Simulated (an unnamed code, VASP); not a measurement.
**One calculation of ScRu3, two programs**

Contents of INCAR:

```
PREC = Accurate ; ENCUT = 600
EDIFF = 1E-6 ; ISMEAR = -1
SIGMA = 0.1 ; LREAL = False
LASPH = True ; NELM = 60
ALGO = Normal ; ISIF = 3
LWAVE = False ; LCHARG = False
GGA = RE ; IVDW = 12
IBRION = 2 ; NSW = 80
EDIFFG = -0.03
```

Contents of KPOINTS:

```
regular mesh
0
Gamma
  6 6 6
```

File POSCAR:

```
ScRu3
1.0
    3.9384400000      0.0000000000      0.0000000000
    0.0000000000      3.9384400000      0.0000000000
    0.0000000000      0.0000000000      3.9384400000
Sc Ru
1 3
Direct
    0.0000000000      0.0000000000      0.0000000000
    0.0000000000      0.5000000000      0.5000000000
    0.5000000000      0.0000000000      0.5000000000
    0.5000000000      0.5000000000      0.0000000000
```

Input for the unnamed code:

```yaml
crystal:
  lattice:
    - [3.93844, 0.0, 0.0]
    - [0.0, 3.93844, 0.0]
    - [0.0, 0.0, 3.93844]
  atoms:
    - { symbol: Sc, position: [0.0, 0.0, 0.0] }
    - { symbol: Ru, position: [0.0, 0.5, 0.5] }
    - { symbol: Ru, position: [0.5, 0.0, 0.5] }
    - { symbol: Ru, position: [0.5, 0.5, 0.0] }
basis:
  ecutwfc: 450.0
kpoints:
  mp_grid:
    grid: [6, 6, 6]
hamiltonian:
  xc: revpbe
  dispersion: d3bj
scf:
  convergence:
    dr2_threshold: 1.0e-09
  occupations:
    method: fermi_dirac
relax:
  f_tol: 0.03
  max_steps: 60
  cell: {}
```

Alike in both runs: task relaxation of cell and atoms; functional revPBE; dispersion D3(BJ); k mesh 6 × 6 × 6; no spin polarisation.

|  | VASP | unnamed code |
| --- | --- | --- |
| version | VASP 6.6.1 | unnamed code |
| potentials or method | VASP PAW PBE potentials, release 64 (Sc_sv, Ru_pv), cutoff 600 eV | plane waves, PAW |
| occupations | fermi-dirac, width 0.1 eV | fermi-dirac |
| valence electrons in the cell | 53 | 59 |

```csv
,VASP,unnamed code,unnamed code less VASP
relaxed volume (Å³/atom),14.49,14.47,-0.025
relaxed length of the cell vector where the two differ most in proportion (Å),3.870,3.868,-0.0022
```

VASP's potentials were made for PBE, not for revPBE. VASP's potentials hold 53 valence electrons a cell and the unnamed code's 59, so a difference there can come from the potentials and not from the codes. The unnamed code's warnings: stress scf threshold loose.
